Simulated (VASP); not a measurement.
# Cd4Se (I4/mmm) in VASP: a series of runs, part 2 of 2

VASP 6.6.1. Earlier steps stand in the parts before.

## (3) Single point, PBE

This run uses another cell than the first one, of 31.41 Å³/atom.

File INCAR:

```
SYSTEM = Cd4Se
  PREC = Accurate
  ENCUT = 500
  EDIFF = 1E-6
  ISMEAR = 0
  SIGMA = 0.2
  LREAL = .False.
  LASPH = .True.
  NELM = 120
  ALGO = Normal
  ISIF = 2
  LWAVE = .False.
  LCHARG = .False.
  GGA = PE
  NBANDS = 35
  GGA_COMPAT = .False.
```

File KPOINTS:

```
regular mesh
0
Gamma
  4 4 4
  0 0 0
```

File POSCAR:

```
Cd4Se
1.0
   -3.3873619483      3.3873619483      3.4217517223
    3.3873619483     -3.3873619483      3.4217517223
    3.3873619483      3.3873619483     -3.4217517223
Cd Se
4 1
Direct
    0.7872184533      0.7872184533      0.5744369065
    0.2127815467      0.2127815467      0.4255630935
    0.7872184533      0.2127815467      0.0000000000
    0.2127815467      0.7872184533      0.0000000000
    0.5000000000      0.5000000000      0.0000000000
```

Potentials or basis: VASP PAW PBE potentials, release 64 (Cd, Se).

Launch:

```
$ cat potpaw_PBE.64/Cd/POTCAR potpaw_PBE.64/Se/POTCAR > POTCAR
$ mpirun -np 1 vasp_std > vasp.out
```

OUTCAR:

```text
SYSTEM = Cd4Se
   PREC = Accurate
   ENCUT = 500
   EDIFF = 1E-6
   ISMEAR = 0
   LREAL = .False.
   LASPH = .True.
   NELM = 120
   ISIF = 2
   GGA = PE

 ion  position               nearest neighbor table
   1  0.787  0.787  0.574-   5 2.75   4 2.88   3 2.88   2 3.50   2 3.50
   2  0.213  0.213  0.426-   5 2.75   3 2.88   4 2.88   1 3.50   1 3.50
   3  0.787  0.213  0.000-   5 2.75   2 2.88   1 2.88   4 3.50   4 3.50
   4  0.213  0.787  0.000-   5 2.75   2 2.88   1 2.88   3 3.50   3 3.50
   5  0.500  0.500  0.000-   1 2.75   2 2.75   4 2.75   3 2.75
[... 686 lines left out ...]
  -------------------------------------------------------------------------------------
  Total        0.3147732      0.3147732     -0.1212804      0.0000000      0.0000000      0.0000000
  in kB        3.2112684      3.2112684     -1.2372842      0.0000000      0.0000000      0.0000000
  external PRESSURE =       1.7284176 kB  Pullay stress =       0.0000000 kB

 VOLUME and BASIS-vectors are now :
 -----------------------------------------------------------------------------
  energy-cutoff  :      500.00
  volume of cell :      157.05
      direct lattice vectors                 reciprocal lattice vectors
    -3.387361948  3.387361948  3.421751722     0.000000000  0.147607492  0.146123986
     3.387361948 -3.387361948  3.421751722     0.147607492  0.000000000  0.146123986
     3.387361948  3.387361948 -3.421751722     0.147607492  0.147607492  0.000000000

 POSITION                                       TOTAL-FORCE (eV/Angst)
 -----------------------------------------------------------------------------------
      1.94583      1.94583      3.42175         0.001403      0.001403      0.000000
      1.44154      1.44154     -0.00000        -0.001403     -0.001403     -0.000000
     -1.94583      1.94583      3.42175        -0.001403      0.001403     -0.000000
      1.94583     -1.94583      3.42175         0.001403     -0.001403     -0.000000
      0.00000      0.00000      3.42175        -0.000000      0.000000      0.000000
 -----------------------------------------------------------------------------------
    total drift:                               -0.000000      0.000000      0.000000

  FREE ENERGIE OF THE ION-ELECTRON SYSTEM (eV)
  ---------------------------------------------------
  free  energy   TOTEN  =        -6.2242506594 eV

  energy  without entropy=       -6.1861039930  energy(sigma->0) =       -6.20517733
```

OSZICAR:

```text
N       E                     dE             d eps       ncg     rms          rms(c)
DAV:   1     0.380532260837E+03    0.38053E+03   -0.26179E+04   910   0.138E+03
DAV:   2     0.116936420402E+02   -0.36884E+03   -0.35716E+03   954   0.361E+02
DAV:   3    -0.682140253648E+01   -0.18515E+02   -0.18345E+02  1021   0.809E+01
DAV:   4    -0.702002391916E+01   -0.19862E+00   -0.19846E+00   976   0.672E+00
DAV:   5    -0.702105606668E+01   -0.10321E-02   -0.10321E-02   973   0.469E-01    0.582E+00
DAV:   6    -0.623556903499E+01    0.78549E+00   -0.16316E+00  1085   0.754E+00    0.428E+00
DAV:   7    -0.623324192818E+01    0.23271E-02   -0.57309E-01   940   0.250E+00    0.225E+00
DAV:   8    -0.623040760157E+01    0.28343E-02   -0.86820E-02   972   0.147E+00    0.455E-01
DAV:   9    -0.622394075293E+01    0.64668E-02   -0.34414E-02   964   0.899E-01    0.142E-01
DAV:  10    -0.622418675875E+01   -0.24601E-03   -0.33473E-03   952   0.259E-01    0.814E-02
DAV:  11    -0.622424404058E+01   -0.57282E-04   -0.37655E-04   963   0.777E-02    0.215E-02
DAV:  12    -0.622425311675E+01   -0.90762E-05   -0.26221E-05   955   0.235E-02    0.105E-02
DAV:  13    -0.622425097665E+01    0.21401E-05   -0.47469E-06   859   0.876E-03    0.525E-03
DAV:  14    -0.622425065943E+01    0.31721E-06   -0.18413E-06   809   0.438E-03
   1 F= -.62242507E+01 E0= -.62051773E+01  d E =-.381467E-01
```

Wall time 72 s (1 thread of Intel Xeon 8481C, shared host); peak memory 0.33 GiB.

Results:

| Quantity | Value |
| --- | --- |
| Free energy | -6.2243 eV |
| Pressure | 0.2 GPa |
| Band gap on the k mesh | zero (bands 27 and 28 overlap by 0.29 eV) |

Caveat: semilocal functionals underestimate gaps, and a narrow one can read as zero.

## (4) Relaxation of cell and atoms, PBE

File INCAR:

```
  PREC = Accurate
  ENCUT = 500
  EDIFF = 1E-7
  ISMEAR = 0
  SIGMA = 0.1
  LREAL = F
  LASPH = T
  NELM = 120
  ALGO = Normal
  ISIF = 3
  LWAVE = F
  LCHARG = F
  GGA = PE
  IBRION = 2
  NSW = 90
  EDIFFG = -0.04
  GGA_COMPAT = F
  NELMIN = 4
```

File KPOINTS:

```
regular mesh
0
Gamma
  6 6 6
```

File POSCAR:

```
Cd4Se
1.0
   -2.1674959192      2.1674959192      7.0462765742
    2.1674959192     -2.1674959192      7.0462765742
    2.1674959192      2.1674959192     -7.0462765742
Cd Se
4 1
Direct
    0.8520948615      0.3520948615      0.5000000000
    0.3520948615      0.8520948615      0.5000000000
    0.1479051385      0.6479051385      0.5000000000
    0.6479051385      0.1479051385      0.5000000000
    0.0000000000      0.0000000000      0.0000000000
```

Launch:

```
$ cat potpaw_PBE.64/Cd/POTCAR potpaw_PBE.64/Se/POTCAR > POTCAR
$ mpirun -np 1 vasp_std > vasp.out
```

Run time: 9.8 min. Hardware: 1 thread of Oxide Virtual Turin-like, shared host; peak memory 0.43 GiB.

It converged, with:

| Quantity | Value |
| --- | --- |
| Free energy | -6.6375 eV |
| Relaxed volume | 26.74 Å³/atom |
| Relaxed cell | a = 7.741 Å, b = 7.741 Å, c = 7.741 Å, α = 147.46°, β = 147.46°, γ = 46.69° |
| Space group after relaxing (to 0.1 Å) | I4/mmm (No. 139) |
| Energy gained by relaxing | 0.7 meV/atom |
| Ionic steps | 3 |
| Pressure after relaxing | -0.2 GPa |
| Largest force after relaxing | 0.033 eV/Å |
| Band gap on the k mesh | zero (bands 27 and 28 overlap by 2.26 eV) |

Forces in eV/Å, atoms in the order of the input:
```
Cd   0.000  0.000  0.033
Cd   0.000  0.000  0.033
Cd   0.000  0.000 -0.033
Cd   0.000  0.000 -0.033
Se   0.000  0.000  0.000
```

Step by step:
```csv
step,energy change (eV),largest force (eV/Å),pressure (GPa),volume (Å³)
1,0.0000,0.0895,0.25,132.41
2,-0.0029,0.0534,0.00,133.20
3,-0.0034,0.0327,-0.16,133.72
```

Final structure:
```cif
data_structure
_symmetry_space_group_name_H-M 'P 1'
_symmetry_Int_Tables_number 1
_cell_length_a 7.7406
_cell_length_b 7.7406
_cell_length_c 7.7406
_cell_angle_alpha 147.457
_cell_angle_beta 147.457
_cell_angle_gamma 46.688
_cell_volume 133.72
loop_
_atom_site_label
_atom_site_type_symbol
_atom_site_fract_x
_atom_site_fract_y
_atom_site_fract_z
_atom_site_occupancy
Cd1 Cd 0.85260 0.35260 0.50000 1
Cd2 Cd 0.35260 0.85260 0.50000 1
Cd3 Cd 0.14740 0.64740 0.50000 1
Cd4 Cd 0.64740 0.14740 0.50000 1
Se1 Se 0.00000 0.00000 0.00000 1
```

Levels at points of the mesh, in eV from the Fermi level:
```csv
k point,band 25,band 26,band 27,band 28,band 29,band 30
"(0.00, 0.00, 0.00)",-2.10,0.39,0.53,1.53,1.53,1.77
"(0.50, 0.00, 0.00)",-1.82,-1.79,-1.75,1.27,2.37,4.09
"(0.50, 0.50, 0.00)",-2.37,-1.33,-1.28,-0.48,-0.28,0.67
"(0.50, 0.50, 0.50)",-2.25,-2.25,1.34,2.72,2.72,3.08
```

## (5) Summary

```tsv
task	cell	k mesh	cutoff (eV)	smearing	gap on the mesh (eV)	pressure (GPa)
single point	a = 7.761 Å, angles 147.8, 147.8, 46.2°, 5 atoms, atomic positions A	10 × 10 × 10	520	gaussian 0.1 eV	none	0.2
single point	a = 5.887 Å, angles 109.7, 109.7, 108.9°, 5 atoms, atomic positions B	4 × 4 × 4	500	gaussian 0.2 eV	none	0.2
relaxation of cell and atoms	relaxed from a = 7.684 Å, angles 147.2, 147.2, 47.0°, 5 atoms, atomic positions C	6 × 6 × 6	500	gaussian 0.1 eV	none	-0.2
```

Alike in all rows: level PBE; potentials or basis VASP PAW PBE potentials, release 64 (Cd, Se); no spin polarisation.

Caveats: semilocal functionals underestimate gaps, and a narrow one can read as zero (at least some runs).

Absolute energies hang on the potentials; compare differences alone.
